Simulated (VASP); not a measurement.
# TaCuTe2 (P6_3mc) in VASP: further runs

The runs below take TaCuTe2 through single point, relaxation of cell and atoms, with PBE.

Program: VASP 6.6.1. These are calculated values, not measurements. Logs are shortened: lines on timing, memory, paths and dates and some standing lists are left out, and cuts for length are marked.

## 1. The cell of the first run

The structure is hexagonal, space group P6_3mc (No. 186). The conventional cell has a = 3.736 Å, b = 3.736 Å, c = 14.381 Å, α = 90.00°, β = 90.00°, γ = 120.00°. Within 3.8 Å of Ta (site symmetry 3m) lie 6 Te at 2.82 Å and 1 Cu at 3.60 Å and 6 Ta at 3.74 Å. Within 3.8 Å of Cu (site symmetry 3m) lie 6 Te at 2.80 Å and 1 Ta at 3.60 Å and 6 Cu at 3.74 Å. Within 3.8 Å of Te (site symmetry 3m) lie 3 Cu at 2.80 Å and 3 Ta at 2.82 Å and 6 Te at 3.74 Å. Within 3.8 Å of Te (site symmetry 3m) lie 3 Cu at 2.80 Å and 3 Ta at 2.82 Å and 6 Te at 3.74 Å.

## 2. Single point, PBE

File INCAR:

```
SYSTEM = TaCuTe2
PREC = Accurate
ENCUT = 600
EDIFF = 1E-6
ISMEAR = 0
SIGMA = 0.1
LREAL = .FALSE.
LASPH = .TRUE.
NELM = 120
ALGO = Normal
ISIF = 2
LWAVE = .FALSE.
LCHARG = .TRUE.
GGA = PE
LELF = .TRUE.
LVHAR = .TRUE.
NBANDS = 44
GGA_COMPAT = .FALSE.
```

File KPOINTS:

```
Automatic mesh
0
G
  6 6 2
  0 0 0
```

File POSCAR:

```
TaCuTe2
1.0
    3.7363065400      0.0000000000      0.0000000000
   -1.8681532700      3.2357363800      0.0000000000
    0.0000000000      0.0000000000     14.3813448700
Ta Cu Te
2 2 4
Direct
    0.6666666700      0.3333333300      0.1258721600
    0.3333333300      0.6666666700      0.6258721600
    0.6666666700      0.3333333300      0.3758721600
    0.3333333300      0.6666666700      0.8758721600
    0.0000000000      0.0000000000      0.0000000000
    0.3333333300      0.6666666700      0.2517443200
    0.0000000000      0.0000000000      0.5000000000
    0.6666666700      0.3333333300      0.7517443200
```

Potentials or basis: VASP PAW PBE potentials, release 64 (Ta_pv, Cu, Te).

The run is started by

```console
$ cat potpaw_PBE.64/Ta_pv/POTCAR potpaw_PBE.64/Cu/POTCAR potpaw_PBE.64/Te/POTCAR > POTCAR
$ mpirun -np 1 vasp_std > vasp.out
```

OUTCAR:

```text
SYSTEM = TaCuTe2
   PREC = Accurate
   ENCUT = 600
   EDIFF = 1E-6
   ISMEAR = 0
   LREAL = .FALSE.
   LASPH = .TRUE.
   NELM = 120
   ISIF = 2
   GGA = PE

 ion  position               nearest neighbor table
   1  0.667  0.333  0.126-   6 2.82   5 2.82   6 2.82   5 2.82   5 2.82   6 2.82
   2  0.333  0.667  0.626-   7 2.82   8 2.82   8 2.82   7 2.82   7 2.82   8 2.82
   3  0.667  0.333  0.376-   6 2.80   7 2.80   6 2.80   7 2.80   7 2.80   6 2.80
   4  0.333  0.667  0.876-   5 2.80   8 2.80   8 2.80   5 2.80   5 2.80   8 2.80
   5  0.000  0.000  0.000-   4 2.80   4 2.80   4 2.80   1 2.82   1 2.82   1 2.82
   6  0.333  0.667  0.252-   3 2.80   3 2.80   3 2.80   1 2.82   1 2.82   1 2.82
   7  0.000  0.000  0.500-   3 2.80   3 2.80   3 2.80   2 2.82   2 2.82   2 2.82
   8  0.667  0.333  0.752-   4 2.80   4 2.80   4 2.80   2 2.82   2 2.82   2 2.82

  LATTYP: Found a hexagonal cell.
 ALAT       =     3.7363065400
 C/A-ratio  =     3.8490805602

  Lattice vectors:

 A1 = (   3.7363065400,   0.0000000000,   0.0000000000)
 A2 = (  -1.8681532700,   3.2357363800,   0.0000000000)
 A3 = (   0.0000000000,   0.0000000000,  14.3813448700)

Analysis of symmetry for initial positions (statically):
=====================================================================
 Subroutine PRICEL returns:
 Original cell was already a primitive cell.

 Routine SETGRP: Setting up the symmetry group for a
 hexagonal supercell.

 Subroutine GETGRP returns: Found 12 space group operations
 (whereof  6 operations were pure point group operations)
 out of a pool of 24 trial point group operations.

The static configuration has the point symmetry C_3v.
 The point group associated with its full space group is C_6v.

Analysis of symmetry for dynamics (positions and initial velocities):
=====================================================================
 Subroutine PRICEL returns:
 Original cell was already a primitive cell.

 Routine SETGRP: Setting up the symmetry group for a
 hexagonal supercell.

 Subroutine GETGRP returns: Found 12 space group operations
 (whereof  6 operations were pure point group operations)
 out of a pool of 24 trial point group operations.

The dynamic configuration has the point symmetry C_3v.
 The point group associated with its full space group is C_6v.

 Subroutine INISYM returns: Found 12 space group operations
 (whereof  6 operations are pure point group operations),
 and found     1 'primitive' translations

----------------------------------------------------------------------------------------

                                     Primitive cell

  volume of cell :     173.8662

  direct lattice vectors                    reciprocal lattice vectors
     3.736306540  0.000000000  0.000000000     0.267643993  0.154524331  0.000000000
    -1.868153270  3.235736380  0.000000000     0.000000000  0.309048662  0.000000000
     0.000000000  0.000000000 14.381344870     0.000000000  0.000000000  0.069534526

  length of vectors
     3.736306540  3.736306540 14.381344870     0.309048662  0.309048662  0.069534526

  position of ions in fractional coordinates (direct lattice)
     0.666666670  0.333333330  0.125872160
     0.333333330  0.666666670  0.625872160
     0.666666670  0.333333330  0.375872160
     0.333333330  0.666666670  0.875872160
     0.000000000  0.000000000  0.000000000
     0.333333330  0.666666670  0.251744320
     0.000000000  0.000000000  0.500000000
     0.666666670  0.333333330  0.751744320

  ion indices of the primitive-cell ions
   primitive index   ion index
                 1           1
                 2           2
                 3           3
                 4           4
                 5           5
                 6           6
                 7           7
                 8           8

----------------------------------------------------------------------------------------

 KPOINTS: Automatic mesh

Automatic generation of k-mesh.
 Grid dimensions read from file:
 generate k-points for:    6    6    2

 Generating k-lattice:

  Cartesian coordinates                     Fractional coordinates (reciprocal lattice)
     0.044607332  0.025754055  0.000000000     0.166666667  0.000000000  0.000000000
     0.000000000  0.051508110  0.000000000     0.000000000  0.166666667  0.000000000
     0.000000000  0.000000000  0.034767263     0.000000000  0.000000000  0.500000000

  Length of vectors
     0.051508110  0.051508110  0.034767263

  Shift w.r.t. Gamma in fractional coordinates (k-lattice)
     0.000000000  0.000000000  0.000000000

 Subroutine IBZKPT returns following result:
 ===========================================

 Found     14 irreducible k-points:

 Following reciprocal coordinates:
            Coordinates               Weight
  0.000000  0.000000  0.000000      1.000000
  0.166667  0.000000  0.000000      6.000000
  0.333333 -0.000000  0.000000      6.000000
  0.500000  0.000000  0.000000      3.000000
  0.166667  0.166667  0.000000      6.000000
  0.333333  0.166667  0.000000     12.000000
  0.333333  0.333333  0.000000      2.000000
  0.000000  0.000000  0.500000      1.000000
  0.166667  0.000000  0.500000      6.000000
  0.333333 -0.000000  0.500000      6.000000
  0.500000  0.000000  0.500000      3.000000
  0.166667  0.166667  0.500000      6.000000
  0.333333  0.166667  0.500000     12.000000
  0.333333  0.333333  0.500000      2.000000
   k-points           NKPTS =     14   k-points in BZ     NKDIM =     14   number of bands    NBANDS=     44
   number of dos      NEDOS =    301   number of ions     NIONS =      8
   total plane-waves  NPLWV = 108000
   dimension x,y,z NGX =    30 NGY =   30 NGZ =  120
   dimension x,y,z NGXF=    60 NGYF=   60 NGZF=  240
   ions per type =               2   2   4
   NGX,Y,Z   is equivalent  to a cutoff of  13.35, 13.35, 13.87 a.u.
   NGXF,Y,Z  is equivalent  to a cutoff of  26.70, 26.70, 27.74 a.u.
 SYSTEM =  TaCuTe2
   PREC   = accura    normal or accurate (medium, high low for compatibility)
   ISTART =      0    job   : 0-new  1-cont  2-samecut
   ICHARG =      2    charge: 1-file 2-atom 10-const
   ISPIN  =      1    spin polarized calculation?
   LNONCOLLINEAR =      F non collinear calculations
   LSORBIT =      F    spin-orbit coupling
   LASPH  =      T    aspherical Exc in radial PAW
   ENCUT  =  600.0 eV  44.10 Ry    6.64 a.u.   7.46  7.46 28.72*2*pi/ulx,y,z
   NELM   =    120;   NELMIN=  2; NELMDL= -5     # of ELM steps
   EDIFF  = 0.1E-05   stopping-criterion for ELM
   LREAL  =      F    real-space projection
   EDIFFG = 0.1E-04   stopping-criterion for IOM
   NSW    =      0    number of steps for IOM
   IBRION =     -1    ionic relax: 0-MD 1-quasi-New 2-CG
   NFREE  =      0    steps in history (QN), initial steepest desc. (CG)
   ISIF   =      2    stress and relaxation
   ISYM   =      2    0-nonsym 1-usesym 2-fastsym
   POTIM  = 0.5000    time-step for ionic-motion
   TEBEG  =    0.0;   TEEND  =   0.0 temperature during run
   PSTRESS=    0.0 pullay stress
   NELECT =      68.0000    total number of electrons
   NUPDOWN=      -1.0000    fix difference up-down
   EMIN   =  10.00;   EMAX   =-10.00  energy-range for DOS
   EFERMI =   0.00;   METHOD = LEGACY
   ISMEAR =     0;   SIGMA  =   0.10  broadening in eV -4-tet -1-fermi 0-gaus
   EFERMI_NEDOS =   21; number of points for ismear=-14 and -15
   IALGO  =     38    algorithm
   IMIX   =      4    mixing-type and parameters
     AMIX     =   0.40;   BMIX     =  1.00
     AMIX_MAG =   1.60;   BMIX_MAG =  1.00
  volume/ion in A,a.u.               =      21.73       146.66
  Fermi-wavevector in a.u.,A,eV,Ry     =   1.197217  2.262411 19.501608  1.433328
  Thomas-Fermi vector in A             =   2.333137
   LORBIT       =      0    0 simple, 1 ext, 2 COOP (PROOUT), +10 PAW based schemes
   GGA     = PE    functional components
   LHFCALC =     F    Hartree Fock is set to
   AEXX    =    0.0000 exact exchange contribution
   IVDW    =     0    specifies the selected vdW correction
   LEPSILON=     F    determine dielectric tensor
   LRPA    =     F    only Hartree local field effects (RPA)
 non-spin polarized calculation
 Gauss-broadening in eV      SIGMA  =   0.10
  energy-cutoff  :      600.00
  volume of cell :      173.87
 maximum number of plane-waves:      5847
 NGX is ok and might be reduce to    30
   NGX = 15   NGY = 15   NGZ = 57

 number of electron      67.9999997 magnetization

 Free energy of the ion-electron system (eV)
  ---------------------------------------------------
  ext. energy  EPLUGINS =         0.00000000
  ---------------------------------------------------
  free energy    TOTEN  =       -43.03705155 eV

  energy without entropy =      -43.02808901  energy(sigma->0) =      -43.03257028

 E-fermi :   7.9364     XC(G=0): -10.8981

 val. band max:        7.9108372371   @ k =   0.0000   0.0000   0.0000
 cond. band min:       8.0408008857   @ k =   0.1667   0.0000   0.0000
 fundamental gap:      0.1299636486
 Fermi energy:         7.9363972675

 k-point     1 :       0.0000    0.0000    0.0000
  band No.  band energies     occupation
      1     -27.2516      2.00000
      2     -27.2516      2.00000
      3     -27.2516      2.00000
      4     -27.2516      2.00000
      5     -27.2176      2.00000
      6     -27.2176      2.00000
[... 36 lines left out ...]
     43      11.2625      0.00000
     44      12.0140      0.00000

 k-point     2 :       0.1667    0.0000    0.0000
  band No.  band energies     occupation
      1     -27.2728      2.00000
      2     -27.2728      2.00000
      3     -27.2566      2.00000
      4     -27.2566      2.00000
      5     -27.2131      2.00000
      6     -27.2131      2.00000
[... 36 lines left out ...]
     43      12.0127      0.00000
     44      12.2481      0.00000

 k-point     3 :       0.3333   -0.0000    0.0000
  band No.  band energies     occupation
      1     -27.3149      2.00000
      2     -27.3149      2.00000
      3     -27.2666      2.00000
      4     -27.2665      2.00000
      5     -27.2040      2.00000
      6     -27.2040      2.00000
[... 36 lines left out ...]
     43      11.4747      0.00000
     44      11.6983      0.00000

 k-point     4 :       0.5000    0.0000    0.0000
  band No.  band energies     occupation
      1     -27.3358      2.00000
      2     -27.3358      2.00000
      3     -27.2715      2.00000
      4     -27.2715      2.00000
      5     -27.1994      2.00000
      6     -27.1994      2.00000
[... 412 lines left out ...]
     43      12.0855      0.00000
     44      12.0855      0.00000

 k-point    13 :       0.3333    0.1667    0.5000
  band No.  band energies     occupation
      1     -27.3249      2.00000
      2     -27.3249      2.00000
      3     -27.2825      2.00000
      4     -27.2825      2.00000
      5     -27.1995      2.00000
      6     -27.1995      2.00000
[... 36 lines left out ...]
     43      11.4221      0.00000
     44      11.4221      0.00000

 k-point    14 :       0.3333    0.3333    0.5000
  band No.  band energies     occupation
      1     -27.3102      2.00000
      2     -27.3102      2.00000
      3     -27.3102      2.00000
      4     -27.3102      2.00000
      5     -27.1972      2.00000
      6     -27.1972      2.00000
[... 36 lines left out ...]
     43      10.6437      0.00000
     44      10.6437      0.00000

------------------------ aborting loop because EDIFF is reached ----------------------------------------

  FORCE on cell =-STRESS in cart. coord.  units (eV):
  Direction    XX          YY          ZZ          XY          YZ          ZX
  --------------------------------------------------------------------------------------
  -------------------------------------------------------------------------------------
  Total       -0.0933415     -0.0933415      4.1392893     -0.0000000      0.0000000      0.0000000
  in kB       -0.8601417     -0.8601417     38.1435602     -0.0000000      0.0000000      0.0000000
  external PRESSURE =      12.1410922 kB  Pullay stress =       0.0000000 kB

 VOLUME and BASIS-vectors are now :
 -----------------------------------------------------------------------------
  energy-cutoff  :      600.00
  volume of cell :      173.87
      direct lattice vectors                 reciprocal lattice vectors
     3.736306540  0.000000000  0.000000000     0.267643993  0.154524331  0.000000000
    -1.868153270  3.235736380  0.000000000     0.000000000  0.309048662  0.000000000
     0.000000000  0.000000000 14.381344870     0.000000000  0.000000000  0.069534526

 POSITION                                       TOTAL-FORCE (eV/Angst)
 -----------------------------------------------------------------------------------
      1.86815      1.07858      1.81021        -0.000000      0.000000      0.638886
     -0.00000      2.15716      9.00088         0.000000     -0.000000      0.638886
      1.86815      1.07858      5.40555         0.000000      0.000000     -0.334721
     -0.00000      2.15716     12.59622         0.000000     -0.000000     -0.334721
      0.00000      0.00000      0.00000        -0.000000     -0.000000     -0.619359
     -0.00000      2.15716      3.62042        -0.000000     -0.000000      0.315193
      0.00000      0.00000      7.19067        -0.000000     -0.000000     -0.619359
      1.86815      1.07858     10.81109        -0.000000      0.000000      0.315193
 -----------------------------------------------------------------------------------
    total drift:                                0.000001     -0.000001      0.000405

  FREE ENERGIE OF THE ION-ELECTRON SYSTEM (eV)
  ---------------------------------------------------
  free  energy   TOTEN  =       -43.0370515547 eV

  energy  without entropy=      -43.0280890072  energy(sigma->0) =      -43.03257028
```

It took 3.9 min on 1 thread of Intel Xeon 8259CL, shared host; peak memory 0.39 GiB.

What came out:

| Property | Result |
| --- | --- |
| Free energy | -43.0371 eV |
| Pressure | 1.2 GPa |
| Largest force | 0.639 eV/Å |
| Band gap on the k mesh | 0.02 eV |

Forces in eV/Å, atoms in the order of the input:
```
Ta   0.000  0.000  0.639
Ta   0.000  0.000  0.639
Cu   0.000  0.000 -0.335
Cu   0.000  0.000 -0.335
Te   0.000  0.000 -0.619
Te   0.000  0.000  0.315
Te   0.000  0.000 -0.619
Te   0.000  0.000  0.315
```

Caveat: the smearing spreads over this small gap; spin-orbit coupling is left out, which moves the levels of the heavy elements.

(Continued in part 2 of 2.)

The gap in the log of VASP goes by the Fermi energy; the results here count the filled bands.